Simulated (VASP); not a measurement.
Input of a VASP 6.6.1 run:

The input INCAR:

```
SYSTEM = H4Pt4CSe8
PREC = Accurate
ENCUT = 520
EDIFF = 1E-7
ISMEAR = -1
SIGMA = 0.05
LREAL = Auto
LASPH = .TRUE.
NELM = 100
ALGO = Normal
ISIF = 2
LWAVE = .FALSE.
LCHARG = .FALSE.
GGA = PE
NBANDS = 62
```

File KPOINTS:

```
Automatic mesh
0
G
  2 2 1
  0 0 0
```

POSCAR

```
H4Pt4CSe8
1.0
    7.5000000000      0.0000000000      0.0000000000
   -3.7500000000      6.4951910000      0.0000000000
    0.0000000000      0.0000000000     14.9000000000
Pt Se C H
4 8 1 4
Direct
    0.0080409177     -0.0016781647      0.1313020134
   -0.0159832502      0.5069134995      0.1251342282
    0.4961511883      0.0149957099      0.1356577181
    0.5034732115      0.5056664231      0.1322751678
    0.3316182951      0.1714499235      0.2210939597
    0.1615517036      0.3296900738      0.0468389262
    0.3194785862      0.6615971724      0.2173221477
    0.1743512616      0.8414225232      0.0330604027
    0.8209440180      0.1591947027      0.2105100671
    0.6444728298      0.3410523263      0.0391946309
    0.8408932231      0.6692797795      0.2292885906
    0.6700273427      0.8336013521      0.0489731544
    0.1763716108      0.4375698882      0.5064496644
    0.3175217125      0.5411234250      0.4762281879
    0.0536994756      0.4283322846      0.4627248322
    0.1373342991      0.2798685982      0.5162147651
    0.1640315931      0.5068365195      0.5658859060
```

Potentials or basis: VASP PAW PBE potentials, release 64 (Pt, Se, C, H).

The run is started by

```sh
$ cat potpaw_PBE.64/Pt/POTCAR potpaw_PBE.64/Se/POTCAR potpaw_PBE.64/C/POTCAR potpaw_PBE.64/H/POTCAR > POTCAR
$ mpirun -np 1 vasp_std > vasp.out
```

Q: Estimate the largest force.

A: 2.510 eV/Å.

Q: Predict the band gap on the k mesh.

A: 0.83 eV (least direct gap 1.03 eV).

Forces in eV/Å, atoms in the order of the input:
```
Pt  -0.985  0.216  0.251
Pt   1.479 -0.668  0.198
Pt   0.464 -1.673 -1.813
Pt  -1.275  0.120  1.098
Se  -0.197  0.308  0.249
Se  -0.064  0.368 -0.424
Se  -0.189  0.283 -0.042
Se  -0.141 -0.103  0.929
Se   0.711  1.048  0.964
Se   0.996 -0.365  0.162
Se  -0.361  0.021 -1.131
Se  -0.435  0.447 -0.431
C   -1.771 -0.721 -0.854
H    1.416  0.561 -0.731
H    0.002  0.074 -0.133
H    0.710 -0.332  0.182
H   -0.361  0.415  1.528
```

Caveat: the k points lie up to 0.48 Å⁻¹ apart; the atoms stand as in a frame of molecular dynamics; spin-orbit coupling is left out, which moves the levels of the heavy elements.

Time and hardware: the PBE single point behind this (17 atoms in its input) took 7 min on one MPI rank of Intel Xeon Platinum 8488C (Sapphire Rapids). The host was shared with other jobs, which can slow a run.
